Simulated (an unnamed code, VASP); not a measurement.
Si23H4O48: VASP beside the unnamed code

```
Si O H
1.0
     9.83160    0.00000    0.00000
    -4.91580    8.51441    0.00000
     0.00000    0.00000   10.81820
Si O H
23 48 4
Direct
  0.26684 0.00098 0.16347
  0.00285 0.27037 0.33570
  0.23061 0.23541 0.00010
  0.26535 0.99775 0.66365
  0.99321 0.26636 0.83503
  0.23231 0.22851 0.50175
  0.26828 0.50274 0.16721
  0.99978 0.76761 0.33315
  0.23386 0.73303 0.99665
  0.99892 0.76669 0.83271
  0.23443 0.73561 0.49762
  0.76924 0.00430 0.16724
  0.49845 0.26709 0.33264
  0.72664 0.23202 0.00030
  0.76572 0.00123 0.66690
  0.49457 0.26577 0.83203
  0.73277 0.23381 0.49924
  0.76517 0.50083 0.16730
  0.50119 0.77037 0.33205
  0.73508 0.73690 0.00121
  0.76319 0.49956 0.66634
  0.50465 0.76921 0.83163
  0.73275 0.73549 0.49969
  0.06877 0.20662 0.44624
  0.29612 0.36583 0.10991
  0.14021 0.43474 0.27866
  0.20246 0.06990 0.05539
  0.36238 0.29444 0.39136
  0.43070 0.13842 0.22135
  0.06543 0.20987 0.94571
  0.30388 0.35177 0.61665
  0.13567 0.42902 0.77808
  0.19971 0.05743 0.54993
  0.35846 0.29582 0.88797
  0.42848 0.13645 0.72173
  0.06790 0.70632 0.44383
  0.29912 0.86841 0.10315
  0.13683 0.93004 0.27352
  0.20408 0.56985 0.05801
  0.36398 0.79940 0.38658
  0.43429 0.64068 0.22152
  0.06775 0.70498 0.94236
  0.29936 0.86433 0.60902
  0.13503 0.93004 0.77389
  0.20585 0.56995 0.55544
  0.35939 0.78706 0.88338
  0.45745 0.64843 0.71430
  0.56833 0.20467 0.44119
  0.79072 0.36288 0.10970
  0.63447 0.43318 0.27686
  0.70322 0.06912 0.05732
  0.86583 0.29920 0.39139
  0.93374 0.14158 0.22412
  0.56175 0.20462 0.94369
  0.79140 0.36227 0.61097
  0.63035 0.43231 0.77517
  0.70537 0.06909 0.55548
  0.85400 0.29271 0.88822
  0.93076 0.13663 0.72449
  0.56846 0.70787 0.44230
  0.79902 0.86851 0.11014
  0.63944 0.93563 0.27729
  0.70548 0.57144 0.05743
  0.86379 0.79712 0.38999
  0.93059 0.63562 0.22438
  0.56975 0.70901 0.94538
  0.79447 0.86456 0.61073
  0.63681 0.93933 0.77827
  0.70413 0.56993 0.55610
  0.86338 0.79661 0.88968
  0.92852 0.63351 0.72462
  0.45230 0.54777 0.72534
  0.22975 0.35611 0.67555
  0.29993 0.58452 0.59445
  0.11633 0.47967 0.70696
```

Alike in both runs: task single point; functional r2SCAN; k mesh 1 × 1 × 1; occupations gaussian, width 0.02 eV; no spin polarisation.

|  | VASP | unnamed code |
| --- | --- | --- |
| version | VASP 6.6.1 | unnamed code |
| potentials or method | VASP PAW PBE potentials, release 64 (Si, O, H) | scalar-relativistic, plane waves, PAW |
| plane-wave cutoff (eV) | 580 | 500 |
| valence electrons in the cell | 384 | 384 |

```tsv
	VASP	unnamed code	unnamed code less VASP
gap on the k mesh at the Fermi level (eV)	6.39	6.39	+0.003
```

VASP's potentials were made for PBE, not for r2SCAN.

The k mesh is coarse, so the values compare programs but aren't converged.

How long it took:

- unnamed code: 13 s of wall time on 4 threads of an Intel Xeon Platinum 8488C (Sapphire Rapids), started by `dft run input.yaml --threads 4 --pin off --max-ram 16384MiB --backend cpu --events-out ev --progress --plain --runs-dir out`.

Each run was timed once on a shared host, so it is rough. A time includes anything else that the run computed. The unnamed code was a development build.
